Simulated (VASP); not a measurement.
# Be7Te (P6/mmm) in VASP: a series of runs

Runs on Be7Te. Level: PBE. Tasks: relaxation of cell and atoms, single point.

Program: VASP 6.6.1. These are calculated values, not measurements. Logs are shortened: lines on timing, memory, paths and dates and some standing lists are left out, and cuts for length are marked.

## Step 1: The cell of the first run

The structure is hexagonal, space group P6/mmm (No. 191). The conventional cell has a = 5.062 Å, b = 5.062 Å, c = 4.620 Å, α = 90.00°, β = 90.00°, γ = 120.00°. Within 2.2 Å of Be (site symmetry m2m) lie 4 Be at 1.64 to 1.78 Å. Within 2.2 Å of Be (site symmetry 6/mmm) lie 6 Be at 1.64 Å. Te (site symmetry 6/mmm) has 14 Be at 2.31 to 2.83 Å within 3.1 Å.

The cell was generated, and may not be a known phase.

## Step 2: Relaxation of cell and atoms, PBE

The input, INCAR:

```
PREC = Accurate ; ENCUT = 600
EDIFF = 1E-7 ; ISMEAR = 0
SIGMA = 0.2 ; LREAL = False
LASPH = True ; NELM = 120
ALGO = Normal ; ISIF = 3
LWAVE = False ; LCHARG = False
GGA = PE ; IBRION = 2
NSW = 36 ; EDIFFG = -0.08
GGA_COMPAT = False ; NELMIN = 4
```

The input, KPOINTS:

```
Automatic mesh
0
Gamma
  4 4 4
```

The input, POSCAR:

```
Be7Te
1.0
    5.0624408600      0.0000000000      0.0000000000
   -2.5312204300      4.3842023900      0.0000000000
    0.0000000000      0.0000000000      4.6202301300
Be Te
7 1
Direct
    0.3237128400      0.0000000000      0.5000000000
    0.0000000000      0.3237128400      0.5000000000
    0.6762871600      0.6762871600      0.5000000000
    0.6762871600      0.0000000000      0.5000000000
    0.0000000000      0.6762871600      0.5000000000
    0.3237128400      0.3237128400      0.5000000000
    0.0000000000      0.0000000000      0.5000000000
    0.0000000000      0.0000000000      0.0000000000
```

Potentials or basis: VASP PAW PBE potentials, release 64 (Be, Te).

Launch:

```bash
$ cat potpaw_PBE.64/Be/POTCAR potpaw_PBE.64/Te/POTCAR > POTCAR
$ mpirun -np 1 vasp_std > vasp.out
```

OUTCAR:

```text
PREC = Accurate
   ENCUT = 600
   EDIFF = 1E-7
   ISMEAR = 0
   LREAL = False
   LASPH = True
   NELM = 120
   ISIF = 3
   GGA = PE
   IBRION = 2
   NSW = 36
   EDIFFG = -0.08
   NELMIN = 4

 ion  position               nearest neighbor table
   1  0.324  0.000  0.500-   7 1.64   6 1.64   5 1.64   4 1.78   8 2.83   8 2.83
   2  0.000  0.324  0.500-   6 1.64   4 1.64   7 1.64   5 1.78   8 2.83   8 2.83
   3  0.676  0.676  0.500-   5 1.64   4 1.64   7 1.64   6 1.78   8 2.83   8 2.83
   4  0.676  0.000  0.500-   7 1.64   3 1.64   2 1.64   1 1.78   8 2.83   8 2.83
   5  0.000  0.676  0.500-   3 1.64   1 1.64   7 1.64   2 1.78   8 2.83   8 2.83
   6  0.324  0.324  0.500-   2 1.64   1 1.64   7 1.64   3 1.78   8 2.83   8 2.83
   7  0.000  0.000  0.500-   1 1.64   4 1.64   3 1.64   2 1.64   5 1.64   6 1.64   8 2.31   8 2.31

   8  0.000  0.000  0.000-   7 2.31   7 2.31   1 2.83   1 2.83   4 2.83   4 2.83   3 2.83   2 2.83
                             2 2.83   3 2.83   5 2.83   5 2.83   6 2.83   6 2.83

  LATTYP: Found a hexagonal cell.
 ALAT       =     5.0624408600
 C/A-ratio  =     0.9126487119

  Lattice vectors:

 A1 = (   5.0624408600,   0.0000000000,   0.0000000000)
 A2 = (  -2.5312204300,   4.3842023900,   0.0000000000)
 A3 = (   0.0000000000,   0.0000000000,   4.6202301300)

Analysis of symmetry for initial positions (statically):
=====================================================================
 Subroutine PRICEL returns:
 Original cell was already a primitive cell.

 Routine SETGRP: Setting up the symmetry group for a
 hexagonal supercell.

 Subroutine GETGRP returns: Found 24 space group operations
 (whereof 24 operations were pure point group operations)
 out of a pool of 24 trial point group operations.

The static configuration has the point symmetry D_6h.

Analysis of symmetry for dynamics (positions and initial velocities):
=====================================================================
 Subroutine PRICEL returns:
 Original cell was already a primitive cell.

 Routine SETGRP: Setting up the symmetry group for a
 hexagonal supercell.

 Subroutine GETGRP returns: Found 24 space group operations
 (whereof 24 operations were pure point group operations)
 out of a pool of 24 trial point group operations.

The dynamic configuration has the point symmetry D_6h.

 Subroutine INISYM returns: Found 24 space group operations
 (whereof 24 operations are pure point group operations),
 and found     1 'primitive' translations

----------------------------------------------------------------------------------------

                                     Primitive cell

  volume of cell :     102.5449

  direct lattice vectors                    reciprocal lattice vectors
     5.062440860  0.000000000  0.000000000     0.197533172  0.114045830  0.000000000
    -2.531220430  4.384202390  0.000000000     0.000000000  0.228091660  0.000000000
     0.000000000  0.000000000  4.620230130     0.000000000  0.000000000  0.216439435

  length of vectors
     5.062440860  5.062440860  4.620230130     0.228091660  0.228091660  0.216439435

[... 83 lines left out ...]
   IBRION =      2    ionic relax: 0-MD 1-quasi-New 2-CG
   NFREE  =      1    steps in history (QN), initial steepest desc. (CG)
   ISIF   =      3    stress and relaxation
   ISYM   =      2    0-nonsym 1-usesym 2-fastsym
   POTIM  = 0.5000    time-step for ionic-motion
   TEBEG  =    0.0;   TEEND  =   0.0 temperature during run
   PSTRESS=    0.0 pullay stress
   NELECT =      20.0000    total number of electrons
   NUPDOWN=      -1.0000    fix difference up-down
   EMIN   =  10.00;   EMAX   =-10.00  energy-range for DOS
   EFERMI =   0.00;   METHOD = LEGACY
   ISMEAR =     0;   SIGMA  =   0.20  broadening in eV -4-tet -1-fermi 0-gaus
   EFERMI_NEDOS =   21; number of points for ismear=-14 and -15
   IALGO  =     38    algorithm
   IMIX   =      4    mixing-type and parameters
     AMIX     =   0.40;   BMIX     =  1.00
     AMIX_MAG =   1.60;   BMIX_MAG =  1.00
  volume/ion in A,a.u.               =      12.82        86.50
  Fermi-wavevector in a.u.,A,eV,Ry     =   0.949395  1.794096 12.263614  0.901350
  Thomas-Fermi vector in A             =   2.077673
   LORBIT       =      0    0 simple, 1 ext, 2 COOP (PROOUT), +10 PAW based schemes
   GGA     = PE    functional components
   LHFCALC =     F    Hartree Fock is set to
   AEXX    =    0.0000 exact exchange contribution
   IVDW    =     0    specifies the selected vdW correction
   LEPSILON=     F    determine dielectric tensor
   LRPA    =     F    only Hartree local field effects (RPA)
 conjugate gradient relaxation of ions
 non-spin polarized calculation
 Gauss-broadening in eV      SIGMA  =   0.20
  energy-cutoff  :      600.00
  volume of cell :      102.54
 maximum number of plane-waves:      3445
   NGX = 21   NGY = 21   NGZ = 19

--------------------------------------- Ionic step        1  -------------------------------------------

 number of electron      20.0000000 magnetization

 Free energy of the ion-electron system (eV)
  ---------------------------------------------------
  ext. energy  EPLUGINS =         0.00000000
  ---------------------------------------------------
  free energy    TOTEN  =        -9.65691244 eV

  energy without entropy =       -9.56094579  energy(sigma->0) =       -9.60892911

 E-fermi :   4.5259     XC(G=0):  -9.0384

 val. band max:        4.5182467555   @ k =   0.2500   0.0000   0.5000
 cond. band min:       4.5685346015   @ k =   0.2500   0.0000   0.0000
 fundamental gap:      0.0502878460
 Fermi energy:         4.5258541686

 k-point     1 :       0.0000    0.0000    0.0000
  band No.  band energies     occupation
      1      -8.3788      2.00000
      2      -2.2388      2.00000
      3      -1.2796      2.00000
      4      -1.1962      2.00000
      5      -1.1962      2.00000
      6       0.4079      2.00000
      7       1.7018      2.00000
      8       2.8991      2.00000
      9       2.8991      2.00000
     10       4.6316      0.45459
     11       4.6316      0.45459
     12       6.4543      0.00000
     13       6.4543      0.00000
     14       6.6750      0.00000
[... 532 lines left out ...]
--------------------------------------- Ionic step        9  -------------------------------------------

 number of electron      19.9999999 magnetization

 Free energy of the ion-electron system (eV)
  ---------------------------------------------------
  ext. energy  EPLUGINS =         0.00000000
  ---------------------------------------------------
  free energy    TOTEN  =       -19.98826076 eV

  energy without entropy =      -19.87604782  energy(sigma->0) =      -19.93215429

 E-fermi :   1.3475     XC(G=0):  -7.3600

 val. band max:        1.3474156154   @ k =   0.5000   0.0000   0.0000
 cond. band min:       1.3504313382   @ k =   0.2500   0.0000   0.0000
 fundamental gap:      0.0030157227
 Fermi energy:         1.3475100070

 k-point     1 :       0.0000    0.0000    0.0000
  band No.  band energies     occupation
      1     -10.0929      2.00000
      2      -4.0493      2.00000
      3      -3.2437      2.00000
      4      -3.2437      2.00000
      5      -3.0828      2.00000
      6      -1.3404      2.00000
      7      -0.6356      2.00000
      8      -0.6356      2.00000
      9      -0.0646      2.00000
     10       1.3600      0.92941
     11       1.3600      0.92941
     12       3.0635      0.00000
     13       3.7342      0.00000
     14       3.7342      0.00000
[... 232 lines left out ...]
  FREE ENERGIE OF THE ION-ELECTRON SYSTEM (eV)
  ---------------------------------------------------
  free  energy   TOTEN  =       -19.9882607648 eV

  energy  without entropy=      -19.8760478245  energy(sigma->0) =      -19.93215429

 reached required accuracy - stopping structural energy minimisation
```

OSZICAR:

```text
N       E                     dE             d eps       ncg     rms          rms(c)
DAV:   1     0.684735199198E+02    0.68474E+02   -0.85648E+03   360   0.121E+03
DAV:   2    -0.188786044919E+02   -0.87352E+02   -0.84505E+02   493   0.214E+02
DAV:   3    -0.229798699587E+02   -0.41013E+01   -0.40213E+01   486   0.458E+01
[... 112 lines left out ...]
DAV:   6    -0.199882527534E+02   -0.43747E-06   -0.12453E-05   430   0.203E-02    0.652E-02
DAV:   7    -0.199882609440E+02   -0.81906E-05   -0.56394E-06   360   0.124E-02    0.892E-03
DAV:   8    -0.199882611036E+02   -0.15962E-06   -0.37885E-06   411   0.999E-03    0.171E-02
DAV:   9    -0.199882608088E+02    0.29488E-06   -0.10062E-06   374   0.534E-03    0.235E-03
DAV:  10    -0.199882607648E+02    0.44000E-07   -0.15550E-07   333   0.203E-03
   9 F= -.19988261E+02 E0= -.19932154E+02  d E =-.106724E-01
```

CONTCAR:

```text
Be7Te
   1.00000000000000
     6.3269726136442364    0.0000000000000000    0.0000000000000000
    -3.1634863068221182    5.4793190126150186   -0.0000000000000000
    -0.0000000000000000    0.0000000000000000    4.9813283320505262
  Be              Te
     7     1
Direct
     0.3373712032460291    1.0000000000000000    0.5000000000000000
     0.0000000000000509    0.3373712032461309    0.5000000000000000
     0.6626287967539198    0.6626287967538692    0.5000000000000000
     0.6626287967539708    0.0000000000000000    0.5000000000000000
     0.9999999999999492    0.6626287967538692    0.5000000000000000
     0.3373712032460801    0.3373712032461309    0.5000000000000000
     0.0000000000000000    1.0000000000000000    0.5000000000000000
     0.0000000000000000    1.0000000000000000    1.0000000000000000

  0.00000000E+00  0.00000000E+00  0.00000000E+00
  0.00000000E+00  0.00000000E+00  0.00000000E+00
  0.00000000E+00  0.00000000E+00  0.00000000E+00
  0.00000000E+00  0.00000000E+00  0.00000000E+00
  0.00000000E+00  0.00000000E+00  0.00000000E+00
  0.00000000E+00  0.00000000E+00  0.00000000E+00
  0.00000000E+00  0.00000000E+00  0.00000000E+00
  0.00000000E+00  0.00000000E+00  0.00000000E+00
```

It used 270 s of CPU time on 1 thread of Intel Xeon 8481C (shared host).

What came out:

* Free energy: -19.9883 eV
* Relaxed volume: 21.59 Å³/atom
* Relaxed cell: a = 6.327 Å, b = 6.327 Å, c = 4.981 Å, α = 90.00°, β = 90.00°, γ = 120.00°
* Space group after relaxing (to 0.1 Å): P6/mmm (No. 191)
* Energy gained by relaxing: 1291.4 meV/atom
* Ionic steps: 9
* Pressure after relaxing: 0.4 GPa
* Largest force after relaxing: 0.029 eV/Å
* Band gap on the k mesh: zero (bands 10 and 11 overlap by 1.39 eV)

Forces on the atoms (eV/Å):
```
Be   0.029  0.000  0.000
Be  -0.014  0.025  0.000
Be  -0.014 -0.025  0.000
Be  -0.029  0.000  0.000
Be   0.014 -0.025  0.000
Be   0.014  0.025  0.000
Be   0.000  0.000  0.000
Te   0.000  0.000  0.000
```

Stress tensor (GPa, compression positive):
```
0.33 0.00 0.00
0.00 0.33 0.00
0.00 0.00 0.50
```

Step by step:
```
step  energy change (eV)  largest force (eV/Å)  pressure (GPa)  volume (Å³)
   1              0.0000                6.0168           52.73       102.54
   2             -4.0924                9.7983            6.36       176.56
   3             -7.3122                5.0803           14.76       136.25
   4            -10.0122                0.2305           -2.80       190.11
   5            -10.2873                0.2161           -0.03       172.58
   6            -10.2868                0.2504            0.14       171.81
   7            -10.3131                0.1215            0.48       170.97
   8            -10.3207                0.0124            0.84       170.14
   9            -10.3313                0.0286            0.39       172.69
```

Final structure:
```xyz
8
Lattice="6.3270 0.0000 0.0000 -3.1635 5.4793 0.0000 0.0000 0.0000 4.9813" Properties=species:S:1:pos:R:3 pbc="T T T"
Be   -1.0289    5.4793    2.4907
Be   -1.0673    1.8486    2.4907
Be    2.0962    3.6308    2.4907
Be    4.1924    0.0000    2.4907
Be    4.2308    3.6308    2.4907
Be    1.0673    1.8486    2.4907
Be   -3.1635    5.4793    2.4907
Te   -3.1635    5.4793    4.9813
```

Levels at points of the mesh, in eV from the Fermi level:
```tsv
k point	band 7	band 8	band 9	band 10	band 11	band 12	band 13	band 14
(0.00, 0.00, 0.00)	-1.98	-1.98	-1.41	0.01	0.01	1.72	2.39	2.39
(0.50, 0.00, 0.00)	-1.75	-0.71	0.00	0.03	0.11	0.40	0.59	0.99
(0.00, 0.00, 0.50)	-2.29	-1.79	-1.79	-1.30	-0.31	1.49	2.31	2.31
(0.50, 0.00, 0.50)	-2.43	-1.19	-0.42	0.10	0.15	0.77	1.04	1.55
```

Caveat: the volume moved by over 15 % at a fixed basis, so the end points are rough; spin-orbit coupling is left out, which moves the levels of the heavy elements.

## Step 3: Single point, PBE

This run uses another cell than the first one, of 21.75 Å³/atom.

The input, INCAR:

```
SYSTEM = Be7Te
PREC = Accurate
ENCUT = 600
EDIFF = 1E-6
ISMEAR = 0
SIGMA = 0.2
LREAL = .False.
LASPH = .True.
NELM = 120
ALGO = Normal
ISIF = 2
LWAVE = .False.
LCHARG = .False.
GGA = PE
NBANDS = 20
GGA_COMPAT = .False.
```

The input, KPOINTS:

```
regular mesh
0
Gamma
  4 4 4
  0 0 0
```

The input, POSCAR:

```
Be7Te
1.0
    6.3272454812      0.0000000000      0.0000000000
   -3.1636227406      5.4795553227      0.0000000000
    0.0000000000      0.0000000000      5.0176998612
Be Te
7 1
Direct
    0.3375178688      0.0000000000      0.5000000000
    0.0000000000      0.3375178688      0.5000000000
    0.6624821312      0.6624821312      0.5000000000
    0.6624821312      0.0000000000      0.5000000000
    0.0000000000      0.6624821312      0.5000000000
    0.3375178688      0.3375178688      0.5000000000
    0.0000000000      0.0000000000      0.5000000000
    0.0000000000      0.0000000000      0.0000000000
```

Potentials or basis: VASP PAW PBE potentials, release 64 (Be, Te).

Launch:

```bash
$ cat potpaw_PBE.64/Be/POTCAR potpaw_PBE.64/Te/POTCAR > POTCAR
$ mpirun -np 1 vasp_std > vasp.out
```

Wall time 67 s (1 thread of Intel Xeon 8481C, shared host); peak memory 0.34 GiB.

It converged, with:

```
Free energy            : -19.9954 eV
Pressure               : 0.2 GPa
Largest force          : 0.010 eV/Å
Band gap on the k mesh : zero (bands 10 and 11 overlap by 1.36 eV)
```

Forces in eV/Å, atoms in the order of the input:
```
Be   0.010  0.000  0.000
Be  -0.005  0.009  0.000
Be  -0.005 -0.009  0.000
Be  -0.010  0.000  0.000
Be   0.005 -0.009  0.000
Be   0.005  0.009  0.000
Be   0.000  0.000  0.000
Te   0.000  0.000  0.000
```

Stress tensor (GPa, compression positive):
```
0.30 0.00 0.00
0.00 0.30 0.00
0.00 0.00 0.11
```

Levels at points of the mesh, in eV from the Fermi level:
```csv
k point,band 8,band 9,band 10,band 11,band 12,band 13
"(0.00, 0.00, 0.00)",-1.97,-1.41,0.00,0.00,1.71,2.40
"(0.50, 0.00, 0.00)",-0.69,0.02,0.02,0.10,0.41,0.59
"(0.00, 0.00, 0.50)",-1.79,-1.79,-1.30,-0.31,1.43,2.35
"(0.50, 0.00, 0.50)",-1.18,-0.42,0.10,0.16,0.77,1.05
```

Caveat: spin-orbit coupling is left out, which moves the levels of the heavy elements.

## Step 4: Single point, PBE

This run uses another cell than the first one, of 24.41 Å³/atom.

The input, INCAR:

```
SYSTEM = Be7Te
  PREC = Accurate
  ENCUT = 600
  EDIFF = 1E-6
  ISMEAR = 0
  SIGMA = 0.2
  LREAL = .False.
  LASPH = .True.
  NELM = 120
  ALGO = Normal
  ISIF = 2
  LWAVE = .False.
  LCHARG = .True.
  GGA = PE
  LELF = .True.
  LVHAR = .True.
  NBANDS = 20
  GGA_COMPAT = .False.
```

The input, KPOINTS:

```
Automatic mesh
0
Gamma
  4 4 4
  0 0 0
```

The input, POSCAR:

```
Be7Te
1.0
    6.9341555485      0.0000000000      0.0000000000
   -3.4670777743      6.0051548588      0.0000000000
    0.0000000000      0.0000000000      4.6894845128
Be Te
7 1
Direct
    0.6470827658      0.0000000000      0.5000000000
    0.0000000000      0.6470827658      0.5000000000
    0.3529172342      0.3529172342      0.5000000000
    0.3529172342      0.0000000000      0.5000000000
    0.0000000000      0.3529172342      0.5000000000
    0.6470827658      0.6470827658      0.5000000000
    0.0000000000      0.0000000000      0.0000000000
    0.0000000000      0.0000000000      0.5000000000
```

Launch:

```bash
$ cat potpaw_PBE.64/Be/POTCAR potpaw_PBE.64/Te/POTCAR > POTCAR
$ mpirun -np 1 vasp_std > vasp.out
```

Wall time 81 s (1 thread of Intel Xeon 8481C, shared host); peak memory 0.37 GiB.

Results (log left out):

* Free energy: -15.4012 eV
* Pressure: 0.0 GPa
* Largest force: 0.045 eV/Å
* Band gap on the k mesh: zero (bands 10 and 11 overlap by 1.71 eV)

Forces on the atoms (eV/Å):
```
Be  -0.045  0.000  0.000
Be   0.023 -0.039  0.000
Be   0.023  0.039  0.000
Be   0.045  0.000  0.000
Be  -0.023  0.039  0.000
Be  -0.023 -0.039  0.000
Be   0.000  0.000  0.000
Te   0.000  0.000  0.000
```

Stress tensor (GPa, compression positive):
```
-0.08  0.00  0.00
 0.00 -0.08  0.00
 0.00  0.00  0.13
```

Levels at points of the mesh, in eV from the Fermi level:
```tsv
k point	band 6	band 7	band 8	band 9	band 10	band 11	band 12	band 13	band 14	band 15
(0.00, 0.00, 0.00)	-2.42	-2.42	-1.21	-0.91	1.04	1.04	1.51	2.29	2.51	2.51
(0.50, 0.00, 0.00)	-2.68	-1.51	-1.11	-0.88	-0.87	0.69	0.95	1.47	1.85	2.31
(0.00, 0.00, 0.50)	-2.13	-2.13	-1.02	-0.39	-0.39	0.10	1.12	1.12	1.47	1.75
(0.50, 0.00, 0.50)	-2.43	-1.31	-1.27	-0.94	-0.67	-0.67	0.82	0.91	1.17	3.21
```

Caveat: spin-orbit coupling is left out, which moves the levels of the heavy elements.

## Step 5: Summary

| task | cell | gap on the mesh (eV) | pressure (GPa) | largest force (eV/Å) |
| --- | --- | --- | --- | --- |
| relaxation of cell and atoms | relaxed from a = 5.062, b = 5.062, c = 4.620 Å, angles 90.0, 90.0, 120.0°, 8 atoms, atomic positions A | none | 0.4 | 0.03 |
| single point | a = 6.327, b = 6.327, c = 5.018 Å, angles 90.0, 90.0, 120.0°, 8 atoms, atomic positions B | none | 0.2 | 0.01 |
| single point | a = 6.934, b = 6.934, c = 4.689 Å, angles 90.0, 90.0, 120.0°, 8 atoms, atomic positions C | none | 0.0 | 0.05 |

Alike in all rows: level PBE; potentials or basis VASP PAW PBE potentials, release 64 (Be, Te); no spin polarisation; k mesh 4 × 4 × 4; cutoff (eV) 600; smearing gaussian 0.2 eV.

Caveats: spin-orbit coupling is left out, which moves the levels of the heavy elements; the volume moved by over 15 % at a fixed basis, so the end points are rough (at least some runs).

Absolute energies hang on the potentials; compare differences alone.

The gap in the log of VASP goes by the Fermi energy; the results here count the filled bands.